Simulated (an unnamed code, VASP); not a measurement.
# ScGaTeSe2: VASP beside the unnamed code

```
Sc Ga Te Se
1.0
     5.04268    0.00000    0.00000
    -2.52134    4.36709    0.00000
     0.00000    0.00000    5.72696
Sc Ga Te Se
1 1 1 2
Cartesian
  0.0000 2.9114 0.0000
  0.0000 0.0000 0.0000
  0.0000 2.9114 2.8635
  2.5213 1.4557 1.3511
  2.5213 1.4557 4.3759
```

Alike in both runs: functional PBE; k mesh 12 × 12 × 8; occupations gaussian, width 0.1 eV; no spin polarisation.

The unnamed code relaxed the structure, and its values are those at the end. VASP's run is a single point on that final structure, the one shown.

```csv
,VASP,unnamed code
version,VASP 6.6.1,unnamed code
potentials or method,"VASP PAW PBE potentials, release 64 (Sc_sv, Ga_d, Te, Se)","scalar-relativistic, plane waves, PAW"
plane-wave cutoff (eV),520,420
valence electrons in the cell,42,72
```

```tsv
	VASP	unnamed code	unnamed code less VASP
gap on the k mesh at the Fermi level (eV)	none	none	-
pressure (GPa)	0.1	0.0	-0.06
```

A gap of «none» marks a metal or a gap that the smearing closes. VASP's potentials hold 42 valence electrons a cell and the unnamed code's 72, so a difference there can come from the potentials and not from the codes.

Neither program's run includes spin-orbit coupling.

Cost of the runs:

- unnamed code: 266 s of wall time on 1 thread of an Intel Xeon at 2.7 GHz, started by `dft run input.yaml --threads 1 --pin off --max-ram 2560MiB --backend cpu --events-out ev --progress --plain --runs-dir out`.

Each time is that of a single run on a shared host, so it is rough. The unnamed code's time covers its whole relaxation, of 5 steps. The unnamed code was a development build.
